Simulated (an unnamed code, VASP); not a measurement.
## SbAu in VASP and in the unnamed code

```
Sb Au
1.0
     3.57228    0.00000    0.00000
     0.00000    3.57228    0.00000
     0.00000    0.00000    3.57228
Sb Au
1 1
Direct
  0.50000 0.50000 0.50000
  0.00000 0.00000 0.00000
```

Alike in both runs: task relaxation of cell and atoms; functional r2SCAN; k mesh 5 × 5 × 5; no spin polarisation.

```csv
,VASP,unnamed code
version,VASP 6.6.1,unnamed code
potentials or method,"VASP PAW PBE potentials, release 64 (Sb, Au), cutoff 550 eV",PAW plane waves
occupations,"fermi-dirac, width 0.1 eV",fermi-dirac
valence electrons in the cell,16,34
```

VASP gave:

- gap on the k mesh at the Fermi level, each at its own relaxed structure (eV): none
- relaxed volume (Å³/atom): 22.28
- relaxed cell length with the largest relative difference (Å): 3.545

Question: Which values does the unnamed code return?

Answer: gap on the k mesh at the Fermi level, each at its own relaxed structure (eV): none; relaxed volume (Å³/atom): 22.32; relaxed cell length with the largest relative difference (Å): 3.547.

VASP's potentials were made for PBE, not for r2SCAN. A gap of «none» marks a metal or a gap that the smearing closes. VASP's potentials hold 16 valence electrons a cell and the unnamed code's 34, so a difference there can come from the potentials and not from the codes.

Neither program's run includes spin-orbit coupling.
